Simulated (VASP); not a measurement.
# Pd (Fm-3m) in VASP: a series of runs

The runs below take Pd through single point, with PBE.

Program: VASP 6.6.1. These are calculated values, not measurements. Logs are shortened: lines on timing, memory, paths and dates and some standing lists are left out, and cuts for length are marked.

## Step 1: The cell of the first run

The structure is cubic, space group Fm-3m (No. 225). Conventional cell: a = 3.893 Å, b = 3.893 Å, c = 3.893 Å, α = 90.00°, β = 90.00°, γ = 90.00°. Pd (site symmetry m-3m) has 12 Pd at 2.75 Å within 3.6 Å.

## Step 2: Single point, PBE

Input file INCAR:

```
ALGO = Normal
EDIFF = 1E-6
ENCUT = 500
GGA = PE
GGA_COMPAT = False
ISIF = 2
ISMEAR = 0
LASPH = True
LCHARG = False
LREAL = False
LWAVE = False
NBANDS = 11
NELM = 120
PREC = Accurate
SIGMA = 0.1
```

Input file KPOINTS:

```
k-points
0
Gamma
  30 30 30
```

Input file POSCAR:

```
Pd
1.0
    0.0000000000      1.9465000000      1.9465000000
    1.9465000000      0.0000000000      1.9465000000
    1.9465000000      1.9465000000      0.0000000000
Pd
1
Direct
    0.0000000000      0.0000000000      0.0000000000
```

Potentials or basis: VASP PAW PBE potentials, release 64 (Pd).

On the command line:

```bash
> cat potpaw_PBE.64/Pd/POTCAR > POTCAR
> mpirun -np 1 vasp_std > vasp.out
```

OUTCAR:

```text
EDIFF = 1E-6
   ENCUT = 500
   GGA = PE
   ISIF = 2
   ISMEAR = 0
   LASPH = True
   LREAL = False
   NELM = 120
   PREC = Accurate

 ion  position               nearest neighbor table
   1  0.000  0.000  0.000-

  LATTYP: Found a face centered cubic cell.
 ALAT       =     3.8930000000

  Lattice vectors:

 A1 = (   0.0000000000,   1.9465000000,   1.9465000000)
 A2 = (   1.9465000000,   0.0000000000,   1.9465000000)
 A3 = (   1.9465000000,   1.9465000000,   0.0000000000)

Analysis of symmetry for initial positions (statically):
=====================================================================
 Subroutine PRICEL returns:
 Original cell was already a primitive cell.

 Routine SETGRP: Setting up the symmetry group for a
 face centered cubic supercell.

 Subroutine GETGRP returns: Found 48 space group operations
 (whereof 48 operations were pure point group operations)
 out of a pool of 48 trial point group operations.

The static configuration has the point symmetry O_h .

Analysis of symmetry for dynamics (positions and initial velocities):
=====================================================================
 Subroutine PRICEL returns:
 Original cell was already a primitive cell.

 Routine SETGRP: Setting up the symmetry group for a
 face centered cubic supercell.

 Subroutine GETGRP returns: Found 48 space group operations
 (whereof 48 operations were pure point group operations)
 out of a pool of 48 trial point group operations.

The dynamic configuration has the point symmetry O_h .

 Subroutine INISYM returns: Found 48 space group operations
 (whereof 48 operations are pure point group operations),
 and found     1 'primitive' translations

----------------------------------------------------------------------------------------

                                     Primitive cell

  volume of cell :      14.7500

  direct lattice vectors                    reciprocal lattice vectors
     0.000000000  1.946500000  1.946500000    -0.256871307  0.256871307  0.256871307
     1.946500000  0.000000000  1.946500000     0.256871307 -0.256871307  0.256871307
     1.946500000  1.946500000  0.000000000     0.256871307  0.256871307 -0.256871307

  length of vectors
     2.752766699  2.752766699  2.752766699     0.444914156  0.444914156  0.444914156

  position of ions in fractional coordinates (direct lattice)
     0.000000000  0.000000000  0.000000000

  ion indices of the primitive-cell ions
   primitive index   ion index
                 1           1

----------------------------------------------------------------------------------------

 KPOINTS: k-points

Automatic generation of k-mesh.
 Grid dimensions read from file:
 generate k-points for:   30   30   30

 Generating k-lattice:

  Cartesian coordinates                     Fractional coordinates (reciprocal lattice)
    -0.008562377  0.008562377  0.008562377     0.033333333  0.000000000  0.000000000
     0.008562377 -0.008562377  0.008562377     0.000000000  0.033333333  0.000000000
     0.008562377  0.008562377 -0.008562377     0.000000000  0.000000000  0.033333333

  Length of vectors
     0.014830472  0.014830472  0.014830472

  Shift w.r.t. Gamma in fractional coordinates (k-lattice)
     0.000000000  0.000000000  0.000000000

 Subroutine IBZKPT returns following result:
 ===========================================

 Found    752 irreducible k-points:

 Following reciprocal coordinates:
            Coordinates               Weight
  0.000000  0.000000  0.000000      1.000000
  0.033333  0.000000  0.000000      8.000000
  0.066667  0.000000  0.000000      8.000000
  0.100000  0.000000  0.000000      8.000000
  0.133333  0.000000  0.000000      8.000000
  0.166667  0.000000  0.000000      8.000000
[... 16 lines left out ...]
  0.233333  0.033333  0.000000     24.000000
  0.266667  0.033333  0.000000     24.000000
 [... further k-points ...]
   k-points           NKPTS =    752   k-points in BZ     NKDIM =    752   number of bands    NBANDS=     11
   number of dos      NEDOS =    301   number of ions     NIONS =      1
   total plane-waves  NPLWV =   8000
   dimension x,y,z NGX =    20 NGY =   20 NGZ =   20
   dimension x,y,z NGXF=    40 NGYF=   40 NGZF=   40
   ions per type =               1
   NGX,Y,Z   is equivalent  to a cutoff of  12.08, 12.08, 12.08 a.u.
   NGXF,Y,Z  is equivalent  to a cutoff of  24.16, 24.16, 24.16 a.u.
 SYSTEM =  unknown system
   PREC   = accura    normal or accurate (medium, high low for compatibility)
   ISTART =      0    job   : 0-new  1-cont  2-samecut
   ICHARG =      2    charge: 1-file 2-atom 10-const
   ISPIN  =      1    spin polarized calculation?
   LNONCOLLINEAR =      F non collinear calculations
   LSORBIT =      F    spin-orbit coupling
   LASPH  =      T    aspherical Exc in radial PAW
   ENCUT  =  500.0 eV  36.75 Ry    6.06 a.u.   5.02  5.02  5.02*2*pi/ulx,y,z
   NELM   =    120;   NELMIN=  2; NELMDL= -5     # of ELM steps
   EDIFF  = 0.1E-05   stopping-criterion for ELM
   LREAL  =      F    real-space projection
   EDIFFG = 0.1E-04   stopping-criterion for IOM
   NSW    =      0    number of steps for IOM
   IBRION =     -1    ionic relax: 0-MD 1-quasi-New 2-CG
   NFREE  =      0    steps in history (QN), initial steepest desc. (CG)
   ISIF   =      2    stress and relaxation
   ISYM   =      2    0-nonsym 1-usesym 2-fastsym
   POTIM  = 0.5000    time-step for ionic-motion
   TEBEG  =    0.0;   TEEND  =   0.0 temperature during run
   PSTRESS=    0.0 pullay stress
   NELECT =      10.0000    total number of electrons
   NUPDOWN=      -1.0000    fix difference up-down
   EMIN   =  10.00;   EMAX   =-10.00  energy-range for DOS
   EFERMI =   0.00;   METHOD = LEGACY
   ISMEAR =     0;   SIGMA  =   0.10  broadening in eV -4-tet -1-fermi 0-gaus
   EFERMI_NEDOS =   21; number of points for ismear=-14 and -15
   IALGO  =     38    algorithm
   IMIX   =      4    mixing-type and parameters
     AMIX     =   0.40;   BMIX     =  1.00
     AMIX_MAG =   1.60;   BMIX_MAG =  1.00
  volume/ion in A,a.u.               =      14.75        99.54
  Fermi-wavevector in a.u.,A,eV,Ry     =   1.438171  2.717748 28.141404  2.068335
  Thomas-Fermi vector in A             =   2.557167
   LORBIT       =      0    0 simple, 1 ext, 2 COOP (PROOUT), +10 PAW based schemes
   GGA     = PE    functional components
   LHFCALC =     F    Hartree Fock is set to
   AEXX    =    0.0000 exact exchange contribution
   IVDW    =     0    specifies the selected vdW correction
   LEPSILON=     F    determine dielectric tensor
   LRPA    =     F    only Hartree local field effects (RPA)
 non-spin polarized calculation
 Gauss-broadening in eV      SIGMA  =   0.10
  energy-cutoff  :      500.00
  volume of cell :       14.75
 maximum number of plane-waves:       388
   NGX =  9   NGY =  9   NGZ =  9

 number of electron      10.0000000 magnetization

 number of electron       9.9999999 magnetization

 Free energy of the ion-electron system (eV)
  ---------------------------------------------------
  ext. energy  EPLUGINS =         0.00000000
  ---------------------------------------------------
  free energy    TOTEN  =        -5.21134687 eV

  energy without entropy =       -5.19938477  energy(sigma->0) =       -5.20536582

 E-fermi :   9.7889     XC(G=0): -13.1846

 val. band max:        9.7884594558   @ k =   0.5000   0.1333   0.0000
 cond. band min:       9.7893557101   @ k =   0.5000   0.2000   0.0333
 fundamental gap:      0.0008962543
 Fermi energy:         9.7888683567

 k-point     1 :       0.0000    0.0000    0.0000
  band No.  band energies     occupation
      1       2.6436      2.00000
      2       6.9468      2.00000
      3       6.9468      2.00000
      4       6.9468      2.00000
      5       8.5573      2.00000
      6       8.5573      2.00000
      7      26.9760      0.00000
      8      31.7537      0.00000
      9      31.7537      0.00000
     10      31.7537      0.00000
     11      36.0179      0.00000

 k-point     2 :       0.0333    0.0000    0.0000
  band No.  band energies     occupation
      1       2.6843      2.00000
      2       6.9318      2.00000
      3       6.9612      2.00000
      4       6.9612      2.00000
      5       8.5501      2.00000
      6       8.5501      2.00000
      7      27.0208      0.00000
      8      31.4534      0.00000
      9      31.8007      0.00000
     10      31.8007      0.00000
     11      36.0446      0.00000

 k-point     3 :       0.0667    0.0000    0.0000
  band No.  band energies     occupation
      1       2.8049      2.00000
      2       6.8898      2.00000
      3       7.0025      2.00000
      4       7.0025      2.00000
      5       8.5307      2.00000
      6       8.5307      2.00000
      7      27.1453      0.00000
      8      30.7135      0.00000
      9      31.9391      0.00000
     10      31.9391      0.00000
     11      36.0766      0.00000

 k-point     4 :       0.1000    0.0000    0.0000
  band No.  band energies     occupation
      1       3.0006      2.00000
      2       6.8285      2.00000
      3       7.0648      2.00000
      4       7.0648      2.00000
      5       8.5059      2.00000
      6       8.5059      2.00000
      7      27.3132      0.00000
      8      29.7781      0.00000
      9      32.1608      0.00000
     10      32.1608      0.00000
     11      36.0945      0.00000
[... 239 lines left out ...]
 k-point    22 :       0.2000    0.0333    0.0000
  band No.  band energies     occupation
      1       3.8240      2.00000
      2       6.6650      2.00000
      3       7.2523      2.00000
      4       7.2600      2.00000
      5       8.4079      2.00000
      6       8.6328      2.00000
      7      26.4549      0.00000
      8      28.2302      0.00000
      9      32.3721      0.00000
     10      33.4056      0.00000
     11      35.5915      0.00000

 k-point    23 :       0.2333    0.0333    0.0000
  band No.  band energies     occupation
      1       4.1412      2.00000
      2       6.7172      2.00000
      3       7.2651      2.00000
      4       7.2775      2.00000
      5       8.4945      2.00000
      6       8.7247      2.00000
      7      25.3351      0.00000
      8      28.1688      0.00000
      9      32.4972      0.00000
     10      33.9138      0.00000
     11      35.1352      0.00000

 k-point    24 :       0.2667    0.0333    0.0000
  band No.  band energies     occupation
      1       4.3974      2.00000
      2       6.8966      2.00000
      3       7.2401      2.00000
      4       7.2601      2.00000
      5       8.6463      2.00000
      6       8.8608      2.00000
      7      24.1362      0.00000
      8      28.0003      0.00000
      9      32.4841      0.00000
     10      34.3611      0.00000
     11      34.7810      0.00000

 [... further k-points ...]

------------------------ aborting loop because EDIFF is reached ----------------------------------------

  FORCE on cell =-STRESS in cart. coord.  units (eV):
  Direction    XX          YY          ZZ          XY          YZ          ZX
  --------------------------------------------------------------------------------------
  -------------------------------------------------------------------------------------
  Total        0.6308939      0.6308939      0.6308939      0.0000000      0.0000000     -0.0000000
  in kB       68.5288846     68.5288846     68.5288846      0.0000000      0.0000000     -0.0000000
  external PRESSURE =      68.5288846 kB  Pullay stress =       0.0000000 kB

 VOLUME and BASIS-vectors are now :
 -----------------------------------------------------------------------------
  energy-cutoff  :      500.00
  volume of cell :       14.75
      direct lattice vectors                 reciprocal lattice vectors
     0.000000000  1.946500000  1.946500000    -0.256871307  0.256871307  0.256871307
     1.946500000  0.000000000  1.946500000     0.256871307 -0.256871307  0.256871307
     1.946500000  1.946500000  0.000000000     0.256871307  0.256871307 -0.256871307

 POSITION                                       TOTAL-FORCE (eV/Angst)
 -----------------------------------------------------------------------------------
      0.00000      0.00000      0.00000        -0.000000      0.000000     -0.000000
 -----------------------------------------------------------------------------------
    total drift:                                0.000000      0.000000      0.000000

  FREE ENERGIE OF THE ION-ELECTRON SYSTEM (eV)
  ---------------------------------------------------
  free  energy   TOTEN  =        -5.2113468685 eV

  energy  without entropy=       -5.1993847714  energy(sigma->0) =       -5.20536582
```

Wall time 71 s (1 thread of Intel Xeon 8481C, shared host); peak memory 0.22 GiB.

What came out:

```
Free energy            : -5.2113 eV
Pressure               : 6.9 GPa
Band gap on the k mesh : zero (bands 5 and 6 overlap by 1.59 eV)
```

Levels at points of the mesh, in eV from the Fermi level:
```tsv
k point	band 1	band 2	band 3	band 4	band 5	band 6	band 7	band 8	band 9	band 10
(0.00, 0.00, 0.00)	-7.15	-2.84	-2.84	-2.84	-1.23	-1.23	17.19	21.96	21.96	21.96
(0.50, 0.00, 0.00)	-5.30	-2.89	-2.89	-0.03	-0.03	1.01	7.32	16.54	21.10	21.10
(0.50, 0.50, 0.00)	-5.40	-5.11	-0.06	0.29	0.29	3.34	10.77	13.21	13.21	21.57
```

Caveat: the cell stands under pressure.

## Step 3: Single point, PBE

INCAR is that of step 2.

Input file KPOINTS:

```
k-points
0
Gamma
  6 6 6
```

POSCAR is that of step 2.

Potentials or basis: VASP PAW PBE potentials, release 64 (Pd).

On the command line:

```bash
> cat potpaw_PBE.64/Pd/POTCAR > POTCAR
> mpirun -np 1 vasp_std > vasp.out
```

OUTCAR:

```text
EDIFF = 1E-6
   ENCUT = 500
   GGA = PE
   ISIF = 2
   ISMEAR = 0
   LASPH = True
   LREAL = False
   NELM = 120
   PREC = Accurate

 ion  position               nearest neighbor table
   1  0.000  0.000  0.000-

  LATTYP: Found a face centered cubic cell.
 ALAT       =     3.8930000000

  Lattice vectors:

 A1 = (   0.0000000000,   1.9465000000,   1.9465000000)
 A2 = (   1.9465000000,   0.0000000000,   1.9465000000)
 A3 = (   1.9465000000,   1.9465000000,   0.0000000000)

[... 392 lines left out ...]
      9      21.6383      0.00000
     10      33.3589      0.00000
     11      35.4778      0.00000

------------------------ aborting loop because EDIFF is reached ----------------------------------------

  FORCE on cell =-STRESS in cart. coord.  units (eV):
  Direction    XX          YY          ZZ          XY          YZ          ZX
  --------------------------------------------------------------------------------------
  -------------------------------------------------------------------------------------
  Total        0.4976251      0.4976251      0.4976251      0.0000000      0.0000000      0.0000000
  in kB       54.0529840     54.0529840     54.0529840      0.0000000      0.0000000      0.0000000
  external PRESSURE =      54.0529840 kB  Pullay stress =       0.0000000 kB

 VOLUME and BASIS-vectors are now :
 -----------------------------------------------------------------------------
  energy-cutoff  :      500.00
  volume of cell :       14.75
      direct lattice vectors                 reciprocal lattice vectors
     0.000000000  1.946500000  1.946500000    -0.256871307  0.256871307  0.256871307
     1.946500000  0.000000000  1.946500000     0.256871307 -0.256871307  0.256871307
     1.946500000  1.946500000  0.000000000     0.256871307  0.256871307 -0.256871307

 POSITION                                       TOTAL-FORCE (eV/Angst)
 -----------------------------------------------------------------------------------
      0.00000      0.00000      0.00000        -0.000000      0.000000      0.000000
 -----------------------------------------------------------------------------------
    total drift:                                0.000000      0.000000      0.000000

  FREE ENERGIE OF THE ION-ELECTRON SYSTEM (eV)
  ---------------------------------------------------
  free  energy   TOTEN  =        -5.2211203809 eV

  energy  without entropy=       -5.2088969658  energy(sigma->0) =       -5.21500867
```

OSZICAR:

```text
N       E                     dE             d eps       ncg     rms          rms(c)
DAV:   1     0.422553959822E+02    0.42255E+02   -0.47591E+03   352   0.802E+02
DAV:   2    -0.496016391512E+01   -0.47216E+02   -0.45589E+02   394   0.176E+02
DAV:   3    -0.553381064993E+01   -0.57365E+00   -0.57205E+00   409   0.207E+01
DAV:   4    -0.553665914659E+01   -0.28485E-02   -0.28482E-02   440   0.156E+00
DAV:   5    -0.553668537599E+01   -0.26229E-04   -0.26229E-04   452   0.133E-01    0.768E+00
DAV:   6    -0.524036625997E+01    0.29632E+00   -0.10710E+00   430   0.881E+00    0.369E+00
DAV:   7    -0.522514545533E+01    0.15221E-01   -0.27990E-02   472   0.136E+00    0.185E+00
DAV:   8    -0.522113884028E+01    0.40066E-02   -0.12991E-03   444   0.283E-01    0.151E-01
DAV:   9    -0.522111503137E+01    0.23809E-04   -0.18409E-05   435   0.376E-02    0.192E-02
DAV:  10    -0.522112043513E+01   -0.54038E-05   -0.22938E-06   450   0.129E-02    0.149E-03
DAV:  11    -0.522112038089E+01    0.54239E-07   -0.33845E-08   296   0.150E-03
   1 F= -.52211204E+01 E0= -.52150087E+01  d E =-.122234E-01
```

stdout:

```text
POSCAR found type information on POSCAR Pd
 POSCAR found :  1 types and       1 ions
 scaLAPACK will be used
 LDA part: xc-table for (Slater+PW92), standard interpolation
 POSCAR, INCAR and KPOINTS ok, starting setup
 FFT: planning ... GRIDC
 FFT: planning ... GRID_SOFT
 FFT: planning ... GRID
 WAVECAR not read
 entering main loop
```

Run time: 3.3 s. Hardware: 1 thread of Intel Xeon (Emerald Rapids), shared host; peak memory 0.12 GiB.

Results:

* Free energy: -5.2211 eV
* Pressure: 5.4 GPa
* Band gap on the k mesh: zero (bands 5 and 6 overlap by 1.57 eV)

Caveat: the k points lie up to 0.47 Å⁻¹ apart, too coarse for converged energies and pressures of a metal.

The gap in the log of VASP goes by the Fermi energy; the results here count the filled bands.